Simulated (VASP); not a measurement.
Runs of VASP 6.6.1 on Sc. The structure is that of space group I4/mmm (No. 139), or close to it. The cells are those of the table. 

```tsv
cell	further INCAR settings	gap on the mesh (eV)	pressure (GPa)
a = 3.428, b = 3.428, c = 3.632 Å, angles 58.0, 58.0, 64.0°, 1 atom	ALGO = Fast; EDIFF = 1e-07; NBANDS = 12	none	(a)
a = 3.036, b = 3.036, c = 2.850 Å, angles 62.0, 62.0, 56.0°, 1 atom	ALGO = Fast; EDIFF = 1e-06; NBANDS = 12	none	(b)
a = 2.980, b = 2.980, c = 2.729 Å, angles 62.7, 62.7, 54.5°, 1 atom	ALGO = Fast; EDIFF = 1e-07; NBANDS = 12	none	29.6
a = 3.460, b = 3.460, c = 3.693 Å, angles 57.8, 57.8, 64.5°, 1 atom	ALGO = Fast; EDIFF = 1e-07; NBANDS = 12	none	-9.4
a = 3.396, b = 3.396, c = 3.572 Å, angles 58.3, 58.3, 63.5°, 1 atom	ALGO = Fast; EDIFF = 1e-07; NBANDS = 12	none	-7.9
a = 3.334, b = 3.334, c = 3.452 Å, angles 58.8, 58.8, 62.4°, 1 atom	ALGO = Fast; EDIFF = 1e-07; NBANDS = 12	none	-5.9
```

Alike in all rows: task single point; level PBEsol; potentials or basis VASP PAW PBE potentials, release 64 (Sc_sv); no spin polarisation; k mesh 18 × 18 × 18; cutoff (eV) 520; smearing gaussian 0.15 eV.

Fill in the values left out.

(a) -8.7; (b) 19.4.

Caveats: the PAW data sets were made with another functional, which shifts forces and pressure a little; the cell stands under tension (at least some runs); the cell stands under pressure (at least some runs); the stress differs along the axes, from 26 to 32 GPa (at least some runs).

A gap of «none» marks levels without a gap at the run's occupations.

Cost: 6 timed runs behind this (PBEsol single point) needed 40 s to 2.3 min of wall time each (median 1.8 min), on one MPI rank of Intel Xeon 6975P-C (Granite Rapids). Launch command: `mpirun -np 1 vasp_std > vasp.out`. The hosts were shared, so the times are rough.
